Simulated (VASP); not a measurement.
Wanted: the native input for a VASP 6.6.1 run.

```
Task                   : relaxation of cell and atoms
Functional             : PBE
Potentials or basis    : VASP PAW PBE potentials, release 64 (Cu)
Cutoff                 : 600 eV
k mesh                 : 17 × 17 × 16
Occupations            : fermi-dirac, width 0.05 eV
Spin                   : no spin polarisation
Dipole correction      : no
Further INCAR settings : ALGO = Normal; EDIFF = 1e-07; IBRION = 2; EDIFFG = -0.005; NSW = 60; ISIF = 3
```

The structure of Cu lies in POSCAR:

```
Cu
1.0
    2.4807381173      0.0000000000      0.0000000000
   -1.2403690586      2.1483822297      0.0000000000
    0.0000000000      0.0000000000      2.3318938302
Cu
1
Direct
    0.0000000000      0.0000000000      0.0000000000
```

This isn't the form of Cu at room conditions, which is fcc.

The input as run:

INCAR

```
SYSTEM = Cu
PREC     = Accurate       ! precision mode
ENCUT    = 600            ! plane-wave cutoff, eV
EDIFF    = 1E-7           ! SCF threshold, eV
ISMEAR   = -1             ! smearing method
SIGMA    = 0.05           ! smearing width, eV
LREAL    = .FALSE.        ! projectors in reciprocal space
LASPH    = .TRUE.         ! aspherical terms in the spheres
NELM     = 120            ! most SCF steps
ALGO     = Normal         ! electronic algorithm
ISIF     = 3              ! what is computed and relaxed
LWAVE    = .FALSE.        ! write WAVECAR
LCHARG   = .FALSE.        ! write CHGCAR
GGA      = PE             ! functional
IBRION   = 2              ! ionic algorithm
NSW      = 60             ! ionic steps
EDIFFG   = -0.005         ! ionic threshold
GGA_COMPAT= .FALSE.      
NELMIN   = 4
```

KPOINTS

```
Automatic mesh
0
G
  17 17 16
  0 0 0
```

Potentials or basis: VASP PAW PBE potentials, release 64 (Cu).

Run with:

```sh
$ cat potpaw_PBE.64/Cu/POTCAR > POTCAR
$ mpirun -np 1 vasp_std > vasp.out
```

It gave:

| Quantity | Value |
| --- | --- |
| Relaxed volume | 13.07 Å³/atom |
| Relaxed cell | a = 2.494 Å, b = 2.494 Å, c = 2.426 Å, α = 90.00°, β = 90.00°, γ = 120.00° |
| Space group after relaxing (to 0.1 Å) | P6/mmm (No. 191) |
| Energy gained by relaxing | 21.3 meV/atom |
| Ionic steps | 8 |
| Pressure after relaxing | 0.0 GPa |
| Band gap on the k mesh | zero (an odd number of electrons rules out a gap without spin polarisation) |

Run time: 2.2 min on 1 thread of Intel Xeon 8481C (shared host), peak memory 0.17 GiB.
